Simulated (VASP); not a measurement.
Write the native input for VASP 6.6.1 that does the following.

| Item | Value |
| --- | --- |
| Task | single point |
| Functional | PBE |
| Potentials or basis | VASP PAW PBE potentials, release 64 (Sn_d, Te, Se) |
| Cutoff | 500 eV |
| k mesh | 6 × 6 × 4 |
| Occupations | gaussian, width 0.1 eV |
| Spin | no spin polarisation |
| Dipole correction | no |
| Further INCAR settings | ALGO = Normal; EDIFF = 1e-06; NBANDS = 20 |

The structure of SnTeSe lies in POSCAR:

```
SnTeSe
1.0
    4.8508529200      0.0000000000      0.0000000000
   -2.4254264600      4.2009618500      0.0000000000
    0.0000000000      0.0000000000      4.7878993600
Sn Te Se
1 1 1
Direct
    0.0000000000      0.0000000000      0.0000000000
    0.6666666700      0.3333333300      0.5000000000
    0.3333333300      0.6666666700      0.5000000000
```

The cell was generated, and may not be a known phase.

The input as run:

INCAR

```
  ALGO = Normal
  EDIFF = 1E-6
  ENCUT = 500
  GGA = PE
  GGA_COMPAT = False
  ISIF = 2
  ISMEAR = 0
  LASPH = True
  LCHARG = False
  LREAL = False
  LWAVE = False
  NBANDS = 20
  NELM = 120
  PREC = Accurate
  SIGMA = 0.1
```

KPOINTS

```
k-points
0
Gamma
  6 6 4
```

Potentials or basis: VASP PAW PBE potentials, release 64 (Sn_d, Te, Se).

Launch:

```console
$ cat potpaw_PBE.64/Sn_d/POTCAR potpaw_PBE.64/Te/POTCAR potpaw_PBE.64/Se/POTCAR > POTCAR
$ mpirun -np 1 vasp_std > vasp.out
```

Results of the run:

| Item | Value |
| --- | --- |
| Pressure | -0.5 GPa |
| Band gap on the k mesh | zero (bands 13 and 14 overlap by 0.96 eV) |

Caveat: the stress differs along the axes, from -7 to 3 GPa; spin-orbit coupling is left out, which moves the levels of the heavy elements.

Wall time 18 s on 1 thread of Intel Xeon 8481C, with other jobs on the host, peak memory 0.22 GiB.
